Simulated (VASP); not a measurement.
Input of a VASP 6.6.1 run:

Contents of INCAR:

```
  ALGO = Normal
  EDIFF = 1E-6
  ENCUT = 650
  GGA = PE
  GGA_COMPAT = False
  ISIF = 2
  ISMEAR = -1
  ISYM = 0
  LASPH = True
  LCHARG = True
  LELF = True
  LREAL = False
  LVHAR = True
  LWAVE = False
  NBANDS = 70
  NELM = 120
  PREC = Accurate
  SIGMA = 0.1267
```

KPOINTS

```
Automatic mesh
0
Gamma
  1 1 1
  0.25 0.25 0.25
```

File POSCAR:

```
Li2YCu
1.0
    7.1552280000      0.1135090000      0.0333640000
    0.1135090000      6.6857030000      0.0314000000
    0.0333640000      0.0314000000      6.9944600000
Li Y Cu
8 4 4
Direct
    0.7149390001      0.4072987502      0.6776278075
    0.4069207856      0.7563194098      0.1695822216
    0.7493554706      0.5207080328      0.2798137772
    0.0085226291      0.2227782234      0.2636168360
    0.6872327458      0.3058710588      0.0010459443
    0.7842754846      0.0501952905      0.8261741865
    0.5681605992      0.7222647635      0.5737567698
    0.3866146067      0.3635641780      0.3568677318
    0.0777674572      0.8356808478      0.1013612184
    0.0648067695      0.7699610723      0.5781464201
    0.3610750899      0.0530766132      0.8912820268
    0.6763054789      0.0709357907      0.3995099493
    0.0292967065      0.2618189049      0.5521694929
    0.7004266521      0.7535843030      0.9870520981
    0.3374928971      0.5728282022      0.8563786313
    0.0756810487      0.3876605581      0.8868204888
```

Potentials or basis: VASP PAW PBE potentials, release 64 (Li_sv, Y_sv, Cu).

Launch:

```sh
$ cat potpaw_PBE.64/Li_sv/POTCAR potpaw_PBE.64/Y_sv/POTCAR potpaw_PBE.64/Cu/POTCAR > POTCAR
$ mpirun -np 1 vasp_std > vasp.out
```

(1) Estimate the largest force.

(2) Predict the pressure.

Results:

(1) 2.944 eV/Å.

(2) 0.4 GPa.

Caveat: the k points lie up to 0.94 Å⁻¹ apart, too coarse for converged energies, forces and pressures; the atoms stand as in a frame of molecular dynamics.

Cost: the PBE single point behind this (16 atoms in its input) needed 2.3 min of wall time on one MPI rank of Intel Xeon 8481C. The host was shared with other jobs.
